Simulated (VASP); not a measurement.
# NiN2 (Pnnm) in VASP: single point with PBE

Aim: the single point of NiN2 with PBE.

Everything below comes from runs of VASP 6.6.1. Logs are shortened: lines on timing, memory, paths and dates and some standing lists are left out, and cuts for length are marked.

## (1) The cell of the first run

Symmetry: Pnnm, No. 58, orthorhombic system. The conventional cell has a = 3.752 Å, b = 4.632 Å, c = 2.866 Å, α = 90.00°, β = 90.00°, γ = 90.00°. Within 2.6 Å of Ni (site symmetry 2/m) lie 6 N at 1.99 to 2.03 Å. Within 1.7 Å of N (site symmetry m) lie 1 N at 1.27 Å.

## (2) Single point, PBE

INCAR

```
SYSTEM = NiN2
PREC = Accurate
ENCUT = 1330
EDIFF = 1E-6
ISMEAR = 0
SIGMA = 0.1
LREAL = .False.
LASPH = .True.
NELM = 120
ALGO = Normal
ISIF = 2
LWAVE = .False.
LCHARG = .False.
GGA = PE
NBANDS = 37
GGA_COMPAT = .False.
```

KPOINTS

```
Automatic mesh
0
Gamma
  4 4 6
  0 0 0
```

POSCAR

```
NiN2
1.0
    3.7521231753      0.0000000000      0.0000000000
    0.0000000000      4.6318035590      0.0000000000
    0.0000000000      0.0000000000      2.8657805175
Ni N
2 4
Direct
    0.5000000000      0.5000000000      0.5000000000
    0.0000000000      0.0000000000      0.0000000000
    0.3674578402      0.9154561392      0.5000000000
    0.8674578402      0.5845438608      0.0000000000
    0.6325421598      0.0845438608      0.5000000000
    0.1325421598      0.4154561392      0.0000000000
```

Potentials or basis: VASP PAW PBE potentials, release 64 (Ni_sv_GW, N_h).

Launch:

```sh
$ cat potpaw_PBE.64/Ni_sv_GW/POTCAR potpaw_PBE.64/N_h/POTCAR > POTCAR
$ mpirun -np 1 vasp_std > vasp.out
```

OUTCAR:

```text
SYSTEM = NiN2
   PREC = Accurate
   ENCUT = 1330
   EDIFF = 1E-6
   ISMEAR = 0
   LREAL = .False.
   LASPH = .True.
   NELM = 120
   ISIF = 2
   GGA = PE

 ion  position               nearest neighbor table
   1  0.500  0.500  0.500-   3 1.99   5 1.99   4 2.03   6 2.03   4 2.03   6 2.03
   2  0.000  0.000  0.000-   4 1.99   6 1.99   5 2.03   3 2.03   3 2.03   5 2.03
   3  0.367  0.915  0.500-   5 1.27   1 1.99   2 2.03   2 2.03
   4  0.867  0.585  0.000-   6 1.27   2 1.99   1 2.03   1 2.03
   5  0.633  0.085  0.500-   3 1.27   1 1.99   2 2.03   2 2.03
   6  0.133  0.415  0.000-   4 1.27   2 1.99   1 2.03   1 2.03

  LATTYP: Found a simple orthorhombic cell.
 ALAT       =     2.8657805175
 B/A-ratio  =     1.3092849059
 C/A-ratio  =     1.6162450441

  Lattice vectors:

 A1 = (   0.0000000000,   0.0000000000,   2.8657805175)
 A2 = (   3.7521231753,   0.0000000000,   0.0000000000)
 A3 = (   0.0000000000,   4.6318035590,   0.0000000000)

Analysis of symmetry for initial positions (statically):
=====================================================================
 Subroutine PRICEL returns:
 Original cell was already a primitive cell.

 Routine SETGRP: Setting up the symmetry group for a
 simple orthorhombic supercell.

 Subroutine GETGRP returns: Found  8 space group operations
 (whereof  4 operations were pure point group operations)
 out of a pool of  8 trial point group operations.

The static configuration has the point symmetry C_2h.
 The point group associated with its full space group is D_2h.

Analysis of symmetry for dynamics (positions and initial velocities):
=====================================================================
 Subroutine PRICEL returns:
 Original cell was already a primitive cell.

 Routine SETGRP: Setting up the symmetry group for a
 simple orthorhombic supercell.

 Subroutine GETGRP returns: Found  8 space group operations
 (whereof  4 operations were pure point group operations)
 out of a pool of  8 trial point group operations.

The dynamic configuration has the point symmetry C_2h.
 The point group associated with its full space group is D_2h.

 Subroutine INISYM returns: Found  8 space group operations
 (whereof  4 operations are pure point group operations),
 and found     1 'primitive' translations

----------------------------------------------------------------------------------------

                                     Primitive cell

  volume of cell :      49.8047

  direct lattice vectors                    reciprocal lattice vectors
     3.752123175  0.000000000  0.000000000     0.266515771  0.000000000  0.000000000
     0.000000000  4.631803559  0.000000000     0.000000000  0.215898621  0.000000000
     0.000000000  0.000000000  2.865780518     0.000000000  0.000000000  0.348945076

  length of vectors
     3.752123175  4.631803559  2.865780518     0.266515771  0.215898621  0.348945076

  position of ions in fractional coordinates (direct lattice)
     0.500000000  0.500000000  0.500000000
     0.000000000  0.000000000  0.000000000
     0.367457840  0.915456139  0.500000000
     0.867457840  0.584543861  0.000000000
     0.632542160  0.084543861  0.500000000
     0.132542160  0.415456139  0.000000000

  ion indices of the primitive-cell ions
   primitive index   ion index
                 1           1
                 2           2
                 3           3
                 4           4
                 5           5
                 6           6

----------------------------------------------------------------------------------------

 KPOINTS: Automatic mesh

Automatic generation of k-mesh.
 Grid dimensions read from file:
 generate k-points for:    4    4    6

 Generating k-lattice:

  Cartesian coordinates                     Fractional coordinates (reciprocal lattice)
     0.066628943  0.000000000  0.000000000     0.250000000  0.000000000  0.000000000
     0.000000000  0.053974655  0.000000000     0.000000000  0.250000000  0.000000000
     0.000000000  0.000000000  0.058157513     0.000000000  0.000000000  0.166666667

  Length of vectors
     0.066628943  0.053974655  0.058157513

  Shift w.r.t. Gamma in fractional coordinates (k-lattice)
     0.000000000  0.000000000  0.000000000

 Subroutine IBZKPT returns following result:
 ===========================================

 Found     36 irreducible k-points:

 Following reciprocal coordinates:
            Coordinates               Weight
  0.000000  0.000000  0.000000      1.000000
  0.250000  0.000000  0.000000      2.000000
  0.500000  0.000000  0.000000      1.000000
  0.000000  0.250000  0.000000      2.000000
  0.250000  0.250000  0.000000      4.000000
  0.500000  0.250000  0.000000      2.000000
[... 16 lines left out ...]
  0.250000  0.250000  0.333333      8.000000
  0.500000  0.250000  0.333333      4.000000
 [... further k-points ...]
   k-points           NKPTS =     36   k-points in BZ     NKDIM =     36   number of bands    NBANDS=     37
   number of dos      NEDOS =    301   number of ions     NIONS =      6
   total plane-waves  NPLWV =  96768
   dimension x,y,z NGX =    48 NGY =   56 NGZ =   36
   dimension x,y,z NGXF=    96 NGYF=  112 NGZF=   72
   ions per type =               2   4
   NGX,Y,Z   is equivalent  to a cutoff of  21.27, 20.10, 20.88 a.u.
   NGXF,Y,Z  is equivalent  to a cutoff of  42.53, 40.20, 41.77 a.u.
 SYSTEM =  NiN2
   PREC   = accura    normal or accurate (medium, high low for compatibility)
   ISTART =      0    job   : 0-new  1-cont  2-samecut
   ICHARG =      2    charge: 1-file 2-atom 10-const
   ISPIN  =      1    spin polarized calculation?
   LNONCOLLINEAR =      F non collinear calculations
   LSORBIT =      F    spin-orbit coupling
   LASPH  =      T    aspherical Exc in radial PAW
   ENCUT  = 1330.0 eV  97.75 Ry    9.89 a.u.  11.16 13.77  8.52*2*pi/ulx,y,z
   NELM   =    120;   NELMIN=  2; NELMDL= -5     # of ELM steps
   EDIFF  = 0.1E-05   stopping-criterion for ELM
   LREAL  =      F    real-space projection
   EDIFFG = 0.1E-04   stopping-criterion for IOM
   NSW    =      0    number of steps for IOM
   IBRION =     -1    ionic relax: 0-MD 1-quasi-New 2-CG
   NFREE  =      0    steps in history (QN), initial steepest desc. (CG)
   ISIF   =      2    stress and relaxation
   ISYM   =      2    0-nonsym 1-usesym 2-fastsym
   POTIM  = 0.5000    time-step for ionic-motion
   TEBEG  =    0.0;   TEEND  =   0.0 temperature during run
   PSTRESS=    0.0 pullay stress
   NELECT =      56.0000    total number of electrons
   NUPDOWN=      -1.0000    fix difference up-down
   EMIN   =  10.00;   EMAX   =-10.00  energy-range for DOS
   EFERMI =   0.00;   METHOD = LEGACY
   ISMEAR =     0;   SIGMA  =   0.10  broadening in eV -4-tet -1-fermi 0-gaus
   EFERMI_NEDOS =   21; number of points for ismear=-14 and -15
   IALGO  =     38    algorithm
   IMIX   =      4    mixing-type and parameters
     AMIX     =   0.40;   BMIX     =  1.00
     AMIX_MAG =   1.60;   BMIX_MAG =  1.00
  volume/ion in A,a.u.               =       8.30        56.02
  Fermi-wavevector in a.u.,A,eV,Ry     =   1.702345  3.216965 39.429369  2.897977
  Thomas-Fermi vector in A             =   2.782131
   LORBIT       =      0    0 simple, 1 ext, 2 COOP (PROOUT), +10 PAW based schemes
   GGA     = PE    functional components
   LHFCALC =     F    Hartree Fock is set to
   AEXX    =    0.0000 exact exchange contribution
   IVDW    =     0    specifies the selected vdW correction
   LEPSILON=     F    determine dielectric tensor
   LRPA    =     F    only Hartree local field effects (RPA)
 non-spin polarized calculation
 Gauss-broadening in eV      SIGMA  =   0.10
  energy-cutoff  :     1330.00
  volume of cell :       49.80
 maximum number of plane-waves:      5516
 NGX is ok and might be reduce to    48
   NGX = 23   NGY = 27   NGZ = 17

 number of electron      55.9999998 magnetization

 Free energy of the ion-electron system (eV)
  ---------------------------------------------------
  ext. energy  EPLUGINS =         0.00000000
  ---------------------------------------------------
  free energy    TOTEN  =       -44.76473005 eV

  energy without entropy =      -44.75328901  energy(sigma->0) =      -44.75900953

 E-fermi :   7.8863     XC(G=0): -12.8967

 val. band max:        7.8514570475   @ k =   0.2500   0.2500   0.3333
 cond. band min:       7.9211234196   @ k =   0.2500   0.2500   0.3333
 fundamental gap:      0.0696663721
 Fermi energy:         7.8863391675

 k-point     1 :       0.0000    0.0000    0.0000
  band No.  band energies     occupation
      1     -95.9560      2.00000
      2     -95.9553      2.00000
      3     -56.4404      2.00000
      4     -56.4361      2.00000
      5     -56.3447      2.00000
      6     -56.3433      2.00000
[... 29 lines left out ...]
     36      17.9917      0.00000
     37      20.7278      0.00000

 k-point     2 :       0.2500    0.0000    0.0000
  band No.  band energies     occupation
      1     -95.9559      2.00000
      2     -95.9554      2.00000
      3     -56.4398      2.00000
      4     -56.4368      2.00000
      5     -56.3447      2.00000
      6     -56.3437      2.00000
[... 29 lines left out ...]
     36      19.3102      0.00000
     37      19.5165      0.00000

 k-point     3 :       0.5000    0.0000    0.0000
  band No.  band energies     occupation
      1     -95.9556      2.00000
      2     -95.9556      2.00000
      3     -56.4383      2.00000
      4     -56.4383      2.00000
      5     -56.3445      2.00000
      6     -56.3445      2.00000
[... 29 lines left out ...]
     36      17.9975      0.00000
     37      20.4841      0.00000

 k-point     4 :       0.0000    0.2500    0.0000
  band No.  band energies     occupation
      1     -95.9559      2.00000
      2     -95.9554      2.00000
      3     -56.4397      2.00000
      4     -56.4367      2.00000
      5     -56.3445      2.00000
      6     -56.3435      2.00000
[... 29 lines left out ...]
     36      18.8902      0.00000
     37      20.9873      0.00000
[... 683 lines left out ...]
      1     -95.9546      2.00000
      2     -95.9544      2.00000
      3     -56.4372      2.00000
      4     -56.4357      2.00000
      5     -56.3426      2.00000
      6     -56.3421      2.00000
[... 29 lines left out ...]
     36      18.7555      0.00000
     37      20.3886      0.00000

 k-point    23 :       0.2500    0.2500    0.3333
  band No.  band energies     occupation
      1     -95.9546      2.00000
      2     -95.9544      2.00000
      3     -56.4371      2.00000
      4     -56.4360      2.00000
      5     -56.3428      2.00000
      6     -56.3424      2.00000
[... 29 lines left out ...]
     36      19.3734      0.00000
     37      19.9121      0.00000

 k-point    24 :       0.5000    0.2500    0.3333
  band No.  band energies     occupation
      1     -95.9545      2.00000
      2     -95.9545      2.00000
      3     -56.4366      2.00000
      4     -56.4366      2.00000
      5     -56.3428      2.00000
      6     -56.3428      2.00000
[... 29 lines left out ...]
     36      19.2173      0.00000
     37      20.1282      0.00000

 [... further k-points ...]

------------------------ aborting loop because EDIFF is reached ----------------------------------------

  FORCE on cell =-STRESS in cart. coord.  units (eV):
  Direction    XX          YY          ZZ          XY          YZ          ZX
  --------------------------------------------------------------------------------------
  -------------------------------------------------------------------------------------
  Total        0.0608489     -0.0227009      0.0459938      0.0000000      0.0000000      0.0000000
  in kB        1.9574624     -0.7302709      1.4795833      0.0000000      0.0000000      0.0000000
  external PRESSURE =       0.9022583 kB  Pullay stress =       0.0000000 kB

 VOLUME and BASIS-vectors are now :
 -----------------------------------------------------------------------------
  energy-cutoff  :     1330.00
  volume of cell :       49.80
      direct lattice vectors                 reciprocal lattice vectors
     3.752123175  0.000000000  0.000000000     0.266515771  0.000000000  0.000000000
     0.000000000  4.631803559  0.000000000     0.000000000  0.215898621  0.000000000
     0.000000000  0.000000000  2.865780518     0.000000000  0.000000000  0.348945076

 POSITION                                       TOTAL-FORCE (eV/Angst)
 -----------------------------------------------------------------------------------
      1.87606      2.31590      1.43289        -0.000000      0.000000      0.000000
      0.00000      0.00000      0.00000        -0.000000      0.000000      0.000000
      1.37875      4.24021      1.43289        -0.007790      0.006322     -0.000000
      3.25481      2.70749      0.00000        -0.007790     -0.006322     -0.000000
      2.37338      0.39159      1.43289         0.007790     -0.006322      0.000000
      0.49731      1.92431      0.00000         0.007790      0.006322      0.000000
 -----------------------------------------------------------------------------------
    total drift:                                0.000000     -0.000000     -0.000000

  FREE ENERGIE OF THE ION-ELECTRON SYSTEM (eV)
  ---------------------------------------------------
  free  energy   TOTEN  =       -44.7647300467 eV

  energy  without entropy=      -44.7532890054  energy(sigma->0) =      -44.75900953
```

Wall time 9.2 min (1 thread of AMD EPYC 7R13 (Zen 3), shared host); peak memory 0.44 GiB.

Results:

* Free energy: -44.7647 eV
* Pressure: 0.1 GPa
* Largest force: 0.010 eV/Å
* Band gap on the k mesh: zero (bands 28 and 29 overlap by 0.21 eV)

Forces on the atoms (eV/Å):
```
Ni   0.000  0.000  0.000
Ni   0.000  0.000  0.000
N   -0.008  0.006  0.000
N   -0.008 -0.006  0.000
N    0.008 -0.006  0.000
N    0.008  0.006  0.000
```

Levels at points of the mesh, in eV from the Fermi level:
| k point | band 26 | band 27 | band 28 | band 29 | band 30 | band 31 |
| --- | --- | --- | --- | --- | --- | --- |
| (0.00, 0.00, 0.00) | -1.88 | -1.85 | -1.75 | 0.88 | 3.68 | 3.84 |
| (0.50, 0.00, 0.00) | -1.74 | -0.36 | -0.36 | 1.69 | 1.69 | 2.28 |
| (0.00, 0.50, 0.00) | -1.59 | -1.02 | -1.02 | 0.85 | 0.85 | 3.52 |
| (0.50, 0.50, 0.00) | -0.19 | 0.06 | 0.06 | 0.29 | 0.29 | 1.24 |
| (0.00, 0.00, 0.50) | -1.33 | -0.22 | -0.22 | 0.21 | 0.21 | 1.49 |
| (0.50, 0.00, 0.50) | -1.88 | -1.08 | -1.08 | 1.10 | 1.10 | 3.80 |
| (0.00, 0.50, 0.50) | -1.30 | -0.39 | -0.39 | -0.14 | -0.14 | 0.22 |
| (0.50, 0.50, 0.50) | -1.45 | -1.23 | -1.23 | 1.47 | 1.47 | 2.75 |

Caveat: the k points lie up to 0.42 Å⁻¹ apart; the run has no spin polarisation.

The gap in the log of VASP goes by the Fermi energy; the results here count the filled bands.